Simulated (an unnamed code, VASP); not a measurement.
**MoH6: VASP beside the unnamed code**

INCAR

```
SYSTEM = MoH6
ALGO = Normal
EDIFF = 1E-6
EDIFFG = -0.04
ENCUT = 600
GGA = PE
IBRION = 2
ISIF = 3
ISMEAR = 0
LASPH = .TRUE.
LCHARG = .FALSE.
LREAL = .FALSE.
LWAVE = .FALSE.
NELM = 80
NSW = 90
PREC = Accurate
SIGMA = 0.1
```

File KPOINTS:

```
k-points
0
G
  4 4 2
  0 0 0
```

Contents of POSCAR:

```
MoH6
1.0
    3.7893134100      0.0000000000      0.0000000000
    0.0000000000      3.7893134100      0.0000000000
    0.0000000000      0.0000000000      7.5786268200
H Mo
6 1
Direct
    0.5000000000      0.0000000000      0.0000000000
    0.5000000000      0.0000000000      0.5000000000
    0.0000000000      0.5000000000      0.0000000000
    0.0000000000      0.5000000000      0.5000000000
    0.0000000000      0.0000000000      0.2500000000
    0.0000000000      0.0000000000      0.7500000000
    0.0000000000      0.0000000000      0.0000000000
```

Input for the unnamed code:

```yaml
crystal:
  lattice:
    - [3.78931341, 0.0, 0.0]
    - [0.0, 3.78931341, 0.0]
    - [0.0, 0.0, 7.57862682]
  atoms:
    - { symbol: H, position: [0.5, 0.0, 0.0] }
    - { symbol: H, position: [0.5, 0.0, 0.5] }
    - { symbol: H, position: [0.0, 0.5, 0.0] }
    - { symbol: H, position: [0.0, 0.5, 0.5] }
    - { symbol: H, position: [0.0, 0.0, 0.25] }
    - { symbol: H, position: [0.0, 0.0, 0.75] }
    - { symbol: Mo, position: [0.0, 0.0, 0.0] }
basis:
  ecutwfc: 420
kpoints:
  mp_grid: { grid: [4, 4, 2] }
hamiltonian:
  xc: pbe
scf:
  occupations: { method: gaussian, width: 0.1 }
  lower_state_search: "off"
output:
  forces: true
  stress: true
  eigenvalues: true
relax:
  adjacent_minimum: "off"
  f_tol: 0.04
  max_steps: 70
  cell: { stress_tol: 0.4 }
```

Change from the starting cell: ordered vacancies on the cation sites of rhenium trioxide (P4/mmm, No. 123).

Alike in both runs: task relaxation of cell and atoms; functional PBE; k mesh 4 × 4 × 2; occupations gaussian, width 0.1 eV; no spin polarisation.

```csv
,VASP,unnamed code
version,VASP 6.6.1,unnamed code
potentials or method,"VASP PAW PBE potentials, release 64 (H, Mo_sv)","scalar-relativistic, plane waves, PAW"
plane-wave cutoff (eV),600,420
valence electrons in the cell,20,20
```

|  | VASP | unnamed code | unnamed code less VASP |
| --- | --- | --- | --- |
| gap on the k mesh at the Fermi level, each at its own relaxed structure (eV) | none | none | - |
| relaxed volume (Å³/atom) | 7.57 | 7.56 | -0.011 |
| relaxed length of the cell vector where the two differ most in proportion (Å) | 4.453 | 4.435 | -0.0186 |

A gap of «none» marks a metal or a gap that the smearing closes.

The k mesh is coarse, so the values compare programs but aren't converged. Noted on VASP's run: the volume moved by over 15 %.

Run times:

|  | VASP | unnamed code |
| --- | --- | --- |
| wall time | not given | 22 s |
| run on | 1 core | 1 thread |
| processor | Intel Xeon Platinum 8488C (Sapphire Rapids) | Arm Neoverse V2 |
| launch command | `mpirun -np 1 vasp_std > vasp.out` | `dft run input.yaml --threads 1 --pin off --max-ram 2048MiB --backend cpu --events-out ev --progress --plain --runs-dir out` |

Each time is that of a single run on a host shared with other jobs, which can slow it. The unnamed code's time covers its whole relaxation, of 15 steps. The unnamed code was a development build. These times show the scale of the cost.
